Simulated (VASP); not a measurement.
# SbSe (R3m) in VASP: single point with PBE

Aim: the single point of SbSe with PBE.

All numbers are computed with VASP 6.6.1; they aren't measurements. Logs are shortened: lines on timing, memory, paths and dates and some standing lists are left out, and cuts for length are marked.

## Step 1: The cell of the first run

The typed cell holds 2 atoms: a = 4.583 Å, b = 4.583 Å, c = 4.583 Å, α = 49.90°, β = 49.90°, γ = 49.90°.

## Step 2: Single point, PBE

Contents of INCAR:

```
SYSTEM = SbSe
PREC = Accurate
ENCUT = 520
EDIFF = 1E-7
ISMEAR = 0
SIGMA = 0.1
LREAL = .False.
LASPH = .True.
NELM = 100
ALGO = Normal
ISIF = 2
LWAVE = .False.
LCHARG = .False.
GGA = PE
NBANDS = 12
```

Contents of KPOINTS:

```
Automatic mesh
0
Gamma
  6 6 6
  0 0 0
```

Contents of POSCAR:

```
SbSe
1.0
    1.9332142036      1.1161417409      4.0024641820
   -1.9332142036      1.1161417409      4.0024641820
    0.0000000000     -2.2322834816      4.0024641821
Sb Se
1 1
Direct
    0.2500249101      0.2500249101      0.2500249101
    0.7499730899      0.7499730899      0.7499730899
```

Potentials or basis: VASP PAW PBE potentials, release 64 (Sb, Se).

Command:

```sh
$ cat potpaw_PBE.64/Sb/POTCAR potpaw_PBE.64/Se/POTCAR > POTCAR
$ mpirun -np 1 vasp_std > vasp.out
```

OUTCAR:

```text
SYSTEM = SbSe
   PREC = Accurate
   ENCUT = 520
   EDIFF = 1E-7
   ISMEAR = 0
   LREAL = .False.
   LASPH = .True.
   NELM = 100
   ISIF = 2
   GGA = PE

 ion  position               nearest neighbor table
   1  0.250  0.250  0.250-   2 3.00   2 3.00   2 3.00   2 3.00   2 3.00   2 3.00
   2  0.750  0.750  0.750-   1 3.00   1 3.00   1 3.00   1 3.00   1 3.00   1 3.00

  LATTYP: Found a trigonal (rhomboedric) cell.
 ALAT       =     4.5828821795
 COS(alpha) =     0.6441126381

  Lattice vectors:

 A1 = (   1.9332142036,   1.1161417409,   4.0024641820)
 A2 = (  -1.9332142036,   1.1161417409,   4.0024641820)
 A3 = (   0.0000000000,  -2.2322834816,   4.0024641821)

Analysis of symmetry for initial positions (statically):
=====================================================================
 Subroutine PRICEL returns:
 Original cell was already a primitive cell.

 Routine SETGRP: Setting up the symmetry group for a
 trigonal (rhombohedral) supercell.

 Subroutine GETGRP returns: Found  6 space group operations
 (whereof  6 operations were pure point group operations)
 out of a pool of 12 trial point group operations.

The static configuration has the point symmetry C_3v.

Analysis of symmetry for dynamics (positions and initial velocities):
=====================================================================
 Subroutine PRICEL returns:
 Original cell was already a primitive cell.

 Routine SETGRP: Setting up the symmetry group for a
 trigonal (rhombohedral) supercell.

 Subroutine GETGRP returns: Found  6 space group operations
 (whereof  6 operations were pure point group operations)
 out of a pool of 12 trial point group operations.

The dynamic configuration has the point symmetry C_3v.

 Subroutine INISYM returns: Found  6 space group operations
 (whereof  6 operations are pure point group operations),
 and found     1 'primitive' translations

----------------------------------------------------------------------------------------

                                     Primitive cell

  volume of cell :      51.8177

  direct lattice vectors                    reciprocal lattice vectors
     1.933214204  1.116141741  4.002464182     0.258636627  0.149323926  0.083282028
    -1.933214204  1.116141741  4.002464182    -0.258636627  0.149323926  0.083282028
     0.000000000 -2.232283482  4.002464182     0.000000000 -0.298647852  0.083282028

  length of vectors
     4.582882179  4.582882179  4.582882180     0.310042635  0.310042635  0.310042635

  position of ions in fractional coordinates (direct lattice)
     0.250024910  0.250024910  0.250024910
     0.749973090  0.749973090  0.749973090

  ion indices of the primitive-cell ions
   primitive index   ion index
                 1           1
                 2           2

----------------------------------------------------------------------------------------

 KPOINTS: Automatic mesh

Automatic generation of k-mesh.
 Grid dimensions read from file:
 generate k-points for:    6    6    6

 Generating k-lattice:

  Cartesian coordinates                     Fractional coordinates (reciprocal lattice)
     0.043106104  0.024887321  0.013880338     0.166666667  0.000000000  0.000000000
    -0.043106104  0.024887321  0.013880338     0.000000000  0.166666667  0.000000000
     0.000000000 -0.049774642  0.013880338     0.000000000  0.000000000  0.166666667

  Length of vectors
     0.051673773  0.051673773  0.051673773

  Shift w.r.t. Gamma in fractional coordinates (k-lattice)
     0.000000000  0.000000000  0.000000000

 Subroutine IBZKPT returns following result:
 ===========================================

 Found     32 irreducible k-points:

 Following reciprocal coordinates:
            Coordinates               Weight
  0.000000  0.000000  0.000000      1.000000
  0.166667 -0.000000 -0.000000      6.000000
  0.333333 -0.000000 -0.000000      6.000000
  0.500000  0.000000 -0.000000      3.000000
  0.166667  0.166667 -0.000000      6.000000
  0.333333  0.166667 -0.000000     12.000000
[... 16 lines left out ...]
  0.500000  0.500000  0.166667      6.000000
 -0.333333  0.500000  0.166667     12.000000
 [... further k-points ...]
   k-points           NKPTS =     32   k-points in BZ     NKDIM =     32   number of bands    NBANDS=     12
   number of dos      NEDOS =    301   number of ions     NIONS =      2
   total plane-waves  NPLWV =  46656
   dimension x,y,z NGX =    36 NGY =   36 NGZ =   36
   dimension x,y,z NGXF=    72 NGYF=   72 NGZF=   72
   ions per type =               1   1
   NGX,Y,Z   is equivalent  to a cutoff of  13.06, 13.06, 13.06 a.u.
   NGXF,Y,Z  is equivalent  to a cutoff of  26.12, 26.12, 26.12 a.u.
 SYSTEM =  SbSe
   PREC   = accura    normal or accurate (medium, high low for compatibility)
   ISTART =      0    job   : 0-new  1-cont  2-samecut
   ICHARG =      2    charge: 1-file 2-atom 10-const
   ISPIN  =      1    spin polarized calculation?
   LNONCOLLINEAR =      F non collinear calculations
   LSORBIT =      F    spin-orbit coupling
   LASPH  =      T    aspherical Exc in radial PAW
   ENCUT  =  520.0 eV  38.22 Ry    6.18 a.u.   8.52  8.52  8.52*2*pi/ulx,y,z
   NELM   =    100;   NELMIN=  2; NELMDL= -5     # of ELM steps
   EDIFF  = 0.1E-06   stopping-criterion for ELM
   LREAL  =      F    real-space projection
   EDIFFG = 0.1E-05   stopping-criterion for IOM
   NSW    =      0    number of steps for IOM
   IBRION =     -1    ionic relax: 0-MD 1-quasi-New 2-CG
   NFREE  =      0    steps in history (QN), initial steepest desc. (CG)
   ISIF   =      2    stress and relaxation
   ISYM   =      2    0-nonsym 1-usesym 2-fastsym
   POTIM  = 0.5000    time-step for ionic-motion
   TEBEG  =    0.0;   TEEND  =   0.0 temperature during run
   PSTRESS=    0.0 pullay stress
   NELECT =      11.0000    total number of electrons
   NUPDOWN=      -1.0000    fix difference up-down
   EMIN   =  10.00;   EMAX   =-10.00  energy-range for DOS
   EFERMI =   0.00;   METHOD = LEGACY
   ISMEAR =     0;   SIGMA  =   0.10  broadening in eV -4-tet -1-fermi 0-gaus
   EFERMI_NEDOS =   21; number of points for ismear=-14 and -15
   IALGO  =     38    algorithm
   IMIX   =      4    mixing-type and parameters
     AMIX     =   0.40;   BMIX     =  1.00
     AMIX_MAG =   1.60;   BMIX_MAG =  1.00
  volume/ion in A,a.u.               =      25.91       174.84
  Fermi-wavevector in a.u.,A,eV,Ry     =   0.976592  1.845491 12.976304  0.953731
  Thomas-Fermi vector in A             =   2.107223
   LORBIT       =      0    0 simple, 1 ext, 2 COOP (PROOUT), +10 PAW based schemes
   GGA     = PE    functional components
   LHFCALC =     F    Hartree Fock is set to
   AEXX    =    0.0000 exact exchange contribution
   IVDW    =     0    specifies the selected vdW correction
   LEPSILON=     F    determine dielectric tensor
   LRPA    =     F    only Hartree local field effects (RPA)
 non-spin polarized calculation
 Gauss-broadening in eV      SIGMA  =   0.10
  energy-cutoff  :      520.00
  volume of cell :       51.82
 maximum number of plane-waves:      1410
 NGX is ok and might be reduce to    36
   NGX = 17   NGY = 17   NGZ = 17

 number of electron      11.0000000 magnetization

 Free energy of the ion-electron system (eV)
  ---------------------------------------------------
  ext. energy  EPLUGINS =         0.00000000
  ---------------------------------------------------
  free energy    TOTEN  =        -7.75362467 eV

  energy without entropy =       -7.74990796  energy(sigma->0) =       -7.75176632

 E-fermi :   6.3074     XC(G=0):  -9.8347

 val. band max:        6.2398902631   @ k =  -0.1667   0.1667   0.0000
 cond. band min:       6.3218593236   @ k =   0.5000   0.0000  -0.0000
 fundamental gap:      0.0819690605
 Fermi energy:         6.3074326684

 k-point     1 :       0.0000    0.0000    0.0000
  band No.  band energies     occupation
      1      -8.3472      2.00000
      2      -1.2223      2.00000
      3       1.9644      2.00000
      4       4.4917      2.00000
      5       4.4917      2.00000
      6       9.1498      0.00000
      7       9.1498      0.00000
      8       9.8599      0.00000
      9      10.5844      0.00000
     10      12.7529      0.00000
     11      12.7529      0.00000
     12      14.0202      0.00000

 k-point     2 :       0.1667   -0.0000   -0.0000
  band No.  band energies     occupation
      1      -8.0789      2.00000
      2      -1.6739      2.00000
      3       2.3288      2.00000
      4       4.1014      2.00000
      5       4.4075      2.00000
      6       7.5964      0.00000
      7       8.1826      0.00000
      8       8.6499      0.00000
      9      11.3976      0.00000
     10      12.2497      0.00000
     11      13.6030      0.00000
     12      15.5060      0.00000

 k-point     3 :       0.3333   -0.0000   -0.0000
  band No.  band energies     occupation
      1      -7.3931      2.00000
      2      -2.7314      2.00000
      3       2.8523      2.00000
      4       4.1143      2.00000
      5       4.3113      2.00000
      6       5.5657      2.00000
      7       6.8708      0.00000
      8       6.9455      0.00000
      9      11.6079      0.00000
     10      14.4411      0.00000
     11      15.7498      0.00000
     12      15.8676      0.00000

 k-point     4 :       0.5000    0.0000   -0.0000
  band No.  band energies     occupation
      1      -6.9005      2.00000
      2      -3.4235      2.00000
      3       3.2434      2.00000
      4       4.0661      2.00000
      5       4.3094      2.00000
      6       5.2044      2.00000
      7       5.8448      2.00000
      8       6.3219      0.83833
      9      12.8979      0.00000
     10      13.1451      0.00000
     11      17.3968      0.00000
     12      18.7598      0.00000

 k-point     5 :       0.1667    0.1667   -0.0000
  band No.  band energies     occupation
      1      -8.0232      2.00000
      2      -1.8659      2.00000
      3       2.2638      2.00000
      4       4.0165      2.00000
      5       4.7069      2.00000
      6       6.4228      0.10292
      7       9.1501      0.00000
      8       9.6407      0.00000
      9      10.7919      0.00000
     10      12.7564      0.00000
     11      14.3001      0.00000
     12      14.4255      0.00000
[... 228 lines left out ...]
      1      -6.7502      2.00000
      2      -3.0240      2.00000
      3       1.0146      2.00000
      4       1.7357      2.00000
      5       4.6669      2.00000
      6       5.9991      1.99999
      7       8.2120      0.00000
      8       9.7747      0.00000
      9      12.0569      0.00000
     10      13.9960      0.00000
     11      16.7165      0.00000
     12      17.2920      0.00000

 k-point    22 :      -0.1667    0.3333    0.1667
  band No.  band energies     occupation
      1      -6.9666      2.00000
      2      -2.6455      2.00000
      3       1.6599      2.00000
      4       1.9717      2.00000
      5       3.6469      2.00000
      6       6.1733      1.94210
      7       7.4231      0.00000
      8       9.8778      0.00000
      9      11.2952      0.00000
     10      15.5602      0.00000
     11      15.9316      0.00000
     12      17.1948      0.00000

 k-point    23 :       0.5000    0.5000    0.1667
  band No.  band energies     occupation
      1      -6.9644      2.00000
      2      -3.0250      2.00000
      3       0.9806      2.00000
      4       2.3323      2.00000
      5       3.2207      2.00000
      6       9.2925      0.00000
      7       9.3948      0.00000
      8      10.0120      0.00000
      9      10.4095      0.00000
     10      15.7072      0.00000
     11      15.7574      0.00000
     12      16.8461      0.00000

 k-point    24 :      -0.3333    0.5000    0.1667
  band No.  band energies     occupation
      1      -6.7200      2.00000
      2      -2.7096      2.00000
      3       0.4486      2.00000
      4       1.3737      2.00000
      5       3.6870      2.00000
      6       7.2967      0.00000
      7       9.4697      0.00000
      8      10.5191      0.00000
      9      11.2191      0.00000
     10      14.7906      0.00000
     11      15.5659      0.00000
     12      16.6865      0.00000

 [... further k-points ...]
[... 5 lines left out ...]
  --------------------------------------------------------------------------------------
  -------------------------------------------------------------------------------------
  Total       -0.0872155     -0.0872155     -0.0088875      0.0000000      0.0000000      0.0000000
  in kB       -2.6966615     -2.6966615     -0.2747956      0.0000000      0.0000000      0.0000000
  external PRESSURE =      -1.8893729 kB  Pullay stress =       0.0000000 kB

 VOLUME and BASIS-vectors are now :
 -----------------------------------------------------------------------------
  energy-cutoff  :      520.00
  volume of cell :       51.82
      direct lattice vectors                 reciprocal lattice vectors
     1.933214204  1.116141741  4.002464182     0.258636627  0.149323926  0.083282028
    -1.933214204  1.116141741  4.002464182    -0.258636627  0.149323926  0.083282028
     0.000000000 -2.232283482  4.002464182     0.000000000 -0.298647852  0.083282028

 POSITION                                       TOTAL-FORCE (eV/Angst)
 -----------------------------------------------------------------------------------
      0.00000      0.00000      3.00215         0.000000     -0.000000     -0.000910
      0.00000      0.00000      9.00522         0.000000      0.000000      0.000910
 -----------------------------------------------------------------------------------
    total drift:                                0.000000      0.000000      0.000001

  FREE ENERGIE OF THE ION-ELECTRON SYSTEM (eV)
  ---------------------------------------------------
  free  energy   TOTEN  =        -7.7536246750 eV

  energy  without entropy=       -7.7499079554  energy(sigma->0) =       -7.75176632
```

Run time: 24 s. Hardware: 1 thread of AMD EPYC 7R43 (Zen 3), shared host; peak memory 0.17 GiB.

What came out:

| Property | Result |
| --- | --- |
| Free energy | -7.7536 eV |
| Pressure | -0.2 GPa |

Levels at points of the mesh, in eV from the Fermi level:
```tsv
k point	band 3	band 4	band 5	band 6	band 7	band 8
(0.00, 0.00, 0.00)	-4.34	-1.82	-1.82	2.84	2.84	3.55
(0.50, 0.00, 0.00)	-3.06	-2.24	-2.00	-1.10	-0.46	0.01
(0.50, 0.50, 0.00)	-6.28	-5.05	-3.42	2.74	3.36	3.51
(0.50, 0.50, 0.50)	-1.45	-1.45	0.08	0.32	1.02	1.02
```

Caveat: spin-orbit coupling is left out, which moves the levels of the heavy elements.
